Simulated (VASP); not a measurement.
# Si17W9 (a cell with a defect) in VASP: single point with PBE

Aim: the single point of Si17W9 (a cell with a defect) with PBE.

Everything below comes from runs of VASP 6.6.1. Logs are shortened: lines on timing, memory, paths and dates and some standing lists are left out, and cuts for length are marked.

## Step 1: The cell of the first run

The cell holds a defect, 26 atoms: a = 7.867 Å, b = 7.899 Å, c = 7.899 Å, α = 75.64°, β = 60.13°, γ = 60.13°.

## Step 2: Single point, PBE (atoms taken out, then relaxed in part)

INCAR

```
PREC     = Accurate       # precision mode
ENCUT    = 520            # plane-wave cutoff, eV
EDIFF    = 1E-7           # SCF threshold, eV
ISMEAR   = 0              # smearing method
SIGMA    = 0.1            # smearing width, eV
LREAL    = Auto         
LASPH    = T              # aspherical terms in the spheres
NELM     = 80             # most SCF steps
ALGO     = Fast           # electronic algorithm
ISIF     = 2              # what is computed and relaxed
LWAVE    = F              # write WAVECAR
LCHARG   = F              # write CHGCAR
GGA      = PE             # functional
NBANDS   = 116            # bands
```

KPOINTS

```
Automatic mesh
0
Gamma
  4 4 4
```

POSCAR

```
Si17W9
1.0
    0.0000000000      0.0000000000     -7.8668278230
   -4.8434929727     -4.8434929727     -3.9334139115
   -4.8434929727      4.8434929727     -3.9334139115
Si W
17 9
Direct
    0.6649320139      0.3333333333      0.6838734312
    0.3488054452      0.3333333333      0.3161265688
    0.9988846965      0.0007914679      0.3325418654
    0.6649320139      0.0172067645      1.0000000000
    0.3314265619      0.0007914679      0.6674581346
    0.9988846965      0.6658751987      0.6674581346
    0.6663428311      0.6658751987      0.3325418654
    0.3488054452      0.6494599021      0.0000000000
    0.0017346527      0.6494599021      1.0000000000
    0.6677819702      0.6658751987      0.6674581346
    0.3352401048      0.6658751987      0.3325418654
    0.0017346527      0.3333333333      0.3161265688
    0.8333333333      0.3333333333      0.0000000000
    0.3178612215      0.3333333333      0.6838734312
    0.0003238356      1.0007914679      0.6674581346
    0.6677819702      1.0007914679      0.3325418654
    0.3178612215      1.0172067645      0.0000000000
    0.6552341800      0.6895316400      0.0000000000
    0.3333333333      0.6681500120      0.6651833213
   -0.0014833453      0.6681500120      0.3348166787
    0.6552341800      0.3333333333      0.3561983066
    0.3333333333      0.3333333333      0.0000000000
    0.0114324866      0.3333333333      0.6438016934
    0.6681500120      0.9985166547      0.6651833213
    0.3333333333      0.9985166547      0.3348166787
    1.0114324866      0.9771350267      1.0000000000
```

Potentials or basis: VASP PAW PBE potentials, release 64 (Si, W_sv).

Run with:

```
$ cat potpaw_PBE.64/Si/POTCAR potpaw_PBE.64/W_sv/POTCAR > POTCAR
$ mpirun -np 1 vasp_std > vasp.out
```

OUTCAR:

```text
PREC = Accurate
   ENCUT = 520
   EDIFF = 1E-7
   ISMEAR = 0
   LREAL = Auto
   LASPH = T
   NELM = 80
   ISIF = 2
   GGA = PE

 ion  position               nearest neighbor table
   1  0.665  0.333  0.684-  22 2.56  23 2.58  15 2.61  10 2.61  21 2.63  24 2.67  19 2.67  14 2.73
                            12 2.79   4 3.06   8 3.06
   2  0.349  0.333  0.316-  22 2.56  21 2.58  16 2.61  11 2.61  23 2.63  25 2.67  20 2.67  12 2.73
                            14 2.79   4 3.06   8 3.06
   3  0.999  0.001  0.333-  16 2.60  12 2.61  17 2.61  20 2.62  24 2.62  21 2.63  26 2.63  25 2.63
                            15 2.65  11 2.65
   4  0.665  0.017  0.000-  22 2.56  26 2.58  15 2.61  16 2.61  18 2.63  25 2.67  24 2.67  17 2.73
                             9 2.79   2 3.06   1 3.06
   5  0.331  0.001  0.667-  15 2.60  14 2.61  17 2.61  25 2.62  19 2.62  23 2.63  26 2.63  24 2.63
                            16 2.65  10 2.65
   6  0.999  0.666  0.667-  10 2.60   9 2.61  14 2.61  20 2.62  24 2.62  18 2.63  23 2.63  19 2.63
                            11 2.65  15 2.65
   7  0.666  0.666  0.333-  11 2.60   9 2.61  12 2.61  19 2.62  25 2.62  18 2.63  21 2.63  20 2.63
                            10 2.65  16 2.65
   8  0.349  0.649  0.000-  22 2.56  18 2.58  10 2.61  11 2.61  26 2.63  20 2.67  19 2.67   9 2.73
                            17 2.79   2 3.06   1 3.06
   9  0.002  0.649  0.000-  22 2.56  18 2.58   7 2.61   6 2.61  26 2.63  19 2.67  20 2.67   8 2.73
                             4 2.79  14 3.06  12 3.06
  10  0.668  0.666  0.667-   6 2.60   8 2.61   1 2.61  20 2.62  24 2.62  23 2.63  18 2.63  19 2.63
                             7 2.65   5 2.65
  11  0.335  0.666  0.333-   7 2.60   2 2.61   8 2.61  19 2.62  25 2.62  21 2.63  18 2.63  20 2.63
                             6 2.65   3 2.65
  12  0.002  0.333  0.316-  22 2.56  21 2.58   3 2.61   7 2.61  23 2.63  25 2.67  20 2.67   2 2.73
                             1 2.79  17 3.06   9 3.06
  13  0.833  0.333  0.000-  21 2.44  23 2.44  26 2.44  18 2.44
  14  0.318  0.333  0.684-  22 2.56  23 2.58   5 2.61   6 2.61  21 2.63  24 2.67  19 2.67   1 2.73
                             2 2.79  17 3.06   9 3.06
  15  0.000  0.001  0.667-   5 2.60   1 2.61   4 2.61  19 2.62  25 2.62  23 2.63  26 2.63  24 2.63
                             3 2.65   6 2.65
  16  0.668  0.001  0.333-   3 2.60   2 2.61   4 2.61  24 2.62  20 2.62  21 2.63  26 2.63  25 2.63
                             5 2.65   7 2.65
  17  0.318  0.017  0.000-  22 2.56  26 2.58   5 2.61   3 2.61  18 2.63  25 2.67  24 2.67   4 2.73
                             8 2.79  14 3.06  12 3.06
  18  0.655  0.690  0.000-  13 2.44   9 2.58   8 2.58   4 2.63  17 2.63   6 2.63  11 2.63  10 2.63
                             7 2.63  24 3.12  25 3.12  21 3.45  23 3.45
  19  0.333  0.668  0.665-  11 2.62  15 2.62   7 2.62   5 2.62   6 2.63  10 2.63  14 2.67   9 2.67
                             1 2.67   8 2.67  21 3.12  26 3.12  25 3.20  22 3.24
  20  0.999  0.668  0.335-   6 2.62   3 2.62  10 2.62  16 2.62  11 2.63   7 2.63   8 2.67   2 2.67
                            12 2.67   9 2.67  23 3.12  26 3.12  24 3.20  22 3.24
  21  0.655  0.333  0.356-  13 2.44   2 2.58  12 2.58   1 2.63  14 2.63  16 2.63  11 2.63   3 2.63
                             7 2.63  24 3.12  19 3.12  26 3.45  18 3.45
  22  0.333  0.333  0.000-  17 2.56  12 2.56  14 2.56   9 2.56   4 2.56   1 2.56   2 2.56   8 2.56
[... 206 lines left out ...]
  Fermi-wavevector in a.u.,A,eV,Ry     =   1.321173  2.496655 23.748949  1.745499
  Thomas-Fermi vector in A             =   2.450946
   LORBIT       =      0    0 simple, 1 ext, 2 COOP (PROOUT), +10 PAW based schemes
   GGA     = PE    functional components
   LHFCALC =     F    Hartree Fock is set to
   AEXX    =    0.0000 exact exchange contribution
   IVDW    =     0    specifies the selected vdW correction
   LEPSILON=     F    determine dielectric tensor
   LRPA    =     F    only Hartree local field effects (RPA)
 non-spin polarized calculation
 RMM-DIIS sequential band-by-band and
 Gauss-broadening in eV      SIGMA  =   0.10
  energy-cutoff  :      520.00
  volume of cell :      369.10
 maximum number of plane-waves:      9955
 NGX is ok and might be reduce to    60

 number of electron     193.9999992 magnetization

 Free energy of the ion-electron system (eV)
  ---------------------------------------------------
  ext. energy  EPLUGINS =         0.00000000
  ---------------------------------------------------
  free energy    TOTEN  =      -214.32923999 eV

  energy without entropy =     -214.26880973  energy(sigma->0) =     -214.29902486

 E-fermi :  10.7370     XC(G=0): -12.2886

 val. band max:       10.7127280423   @ k =   0.2500   0.0000   0.0000
 cond. band min:      10.7387856809   @ k =  -0.2500   0.2500   0.0000
 fundamental gap:      0.0260576387
 Fermi energy:        10.7370465111

 k-point     1 :       0.0000    0.0000    0.0000
  band No.  band energies     occupation
      1     -62.8938      2.00000
      2     -62.8934      2.00000
      3     -62.8897      2.00000
      4     -62.8897      2.00000
      5     -62.7847      2.00000
      6     -62.7835      2.00000
[... 1445 lines left out ...]
    108      12.7342      0.00000
    109      12.9394      0.00000
 [bands above 109 left out]

------------------------ aborting loop because EDIFF is reached ----------------------------------------

  FORCE on cell =-STRESS in cart. coord.  units (eV):
  Direction    XX          YY          ZZ          XY          YZ          ZX
  --------------------------------------------------------------------------------------
  -------------------------------------------------------------------------------------
  Total       -1.4653390     -1.4653390     11.7276207     -0.0000000      0.0000000     -0.0000000
  in kB       -6.3606529     -6.3606529     50.9065313     -0.0000000      0.0000000     -0.0000000
  external PRESSURE =      12.7284085 kB  Pullay stress =       0.0000000 kB

 VOLUME and BASIS-vectors are now :
 -----------------------------------------------------------------------------
  energy-cutoff  :      520.00
  volume of cell :      369.10
      direct lattice vectors                 reciprocal lattice vectors
     0.000000000  0.000000000 -7.866827823     0.103231284  0.000000000 -0.127116040
    -4.843492973 -4.843492973 -3.933413912    -0.103231284 -0.103231284  0.000000000
    -4.843492973  4.843492973 -3.933413912    -0.103231284  0.103231284  0.000000000

 POSITION                                       TOTAL-FORCE (eV/Angst)
 -----------------------------------------------------------------------------------
     -4.92683      1.69784     -9.23200        -0.003339      0.003339      0.002793
     -3.14565     -0.08334     -5.29859         0.003339     -0.003339      0.002793
     -1.61450      1.60683     -9.16919         0.000000      0.002830     -0.004341
     -0.08334     -0.08334     -5.29859        -0.003339     -0.003339      0.002793
     -3.23666      3.22900     -5.23578         0.002830     -0.000000     -0.004341
     -6.45799      0.00767    -13.10261         0.000000     -0.002830     -0.004341
[... 18 lines left out ...]
     -6.45799     -3.21463     -7.86683         0.000000      0.000013      0.000000
     -4.73275     -4.73275     -3.93341         0.001971      0.001971      0.000000
 -----------------------------------------------------------------------------------
    total drift:                               -0.000001      0.000001      0.000001

  FREE ENERGIE OF THE ION-ELECTRON SYSTEM (eV)
  ---------------------------------------------------
  free  energy   TOTEN  =      -214.3292399875 eV

  energy  without entropy=     -214.2688097335  energy(sigma->0) =     -214.29902486
```

Wall time 55 min (1 thread of Oxide Virtual Turin-like, shared host); peak memory 0.65 GiB.

What came out:

| Item | Value |
| --- | --- |
| Free energy | -214.3292 eV |
| Pressure | 1.3 GPa |
| Largest force | 0.005 eV/Å |
| Band gap on the k mesh | zero (bands 97 and 98 overlap by 0.78 eV) |

Forces in eV/Å, atoms in the order of the input:
```
Si  -0.003  0.003  0.003
Si   0.003 -0.003  0.003
Si   0.000  0.003 -0.004
Si  -0.003 -0.003  0.003
Si   0.003  0.000 -0.004
Si   0.000 -0.003 -0.004
Si  -0.003  0.000 -0.004
Si   0.003  0.003  0.003
Si   0.003  0.003 -0.003
Si   0.000 -0.003  0.004
Si  -0.003  0.000  0.004
Si   0.003 -0.003 -0.003
Si   0.000  0.000  0.000
Si  -0.003  0.003 -0.003
Si   0.003  0.000  0.004
Si   0.000  0.003  0.004
Si  -0.003 -0.003 -0.003
W   -0.002 -0.002  0.000
W    0.000  0.000  0.000
W    0.000  0.000  0.000
W   -0.002  0.002  0.000
W    0.000  0.000  0.000
W    0.002 -0.002  0.000
W    0.000  0.000  0.000
W    0.000  0.000  0.000
W    0.002  0.002  0.000
```

Caveat: the cell differs from its parent crystal (atoms taken out, then relaxed in part); spin-orbit coupling is left out, which moves the levels of the heavy elements.

The gap in the log of VASP goes by the Fermi energy; the results here count the filled bands.